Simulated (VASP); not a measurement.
A run of VASP 6.6.1 is set up as follows.

Contents of INCAR:

```
SYSTEM = B
  ALGO = Normal
  EDIFF = 1E-6
  ENCUT = 520
  GGA = PE
  ISIF = 2
  ISMEAR = 0
  LASPH = .TRUE.
  LCHARG = .FALSE.
  LREAL = .FALSE.
  LWAVE = .FALSE.
  NBANDS = 10
  NELM = 80
  PREC = Accurate
  SIGMA = 0.1
```

Contents of KPOINTS:

```
k-points
0
G
  21 21 10
  0 0 0
```

The input POSCAR:

```
B
1.0
    2.4792528724      0.0000000000      0.0000000000
   -1.2396264362      2.1470959699      0.0000000000
    0.0000000000      0.0000000000      4.0949245166
B
2
Direct
    0.3333333300      0.6666666700      0.2500000000
    0.6666666700      0.3333333300      0.7500000000
```

Potentials or basis: VASP PAW PBE potentials, release 64 (B).

Command:

```console
$ cat potpaw_PBE.64/B/POTCAR > POTCAR
$ mpirun -np 1 vasp_std > vasp.out
```

Predict the pressure.

-38.8 GPa.

Predict the band gap on the k mesh.

zero (bands 3 and 4 overlap by 7.43 eV).

Stress tensor (GPa, compression positive):
```
-40.15   0.00   0.00
  0.00 -40.15   0.00
  0.00   0.00 -36.23
```

Caveat: the cell differs from its parent crystal (In replaced by B, lengths x 0.755, strained); the cell stands under tension.

The PBE single point behind this (2 atoms in its input) took 14 s of wall time on one MPI rank of Intel Xeon 6975P-C (Granite Rapids). The host was shared with other jobs.
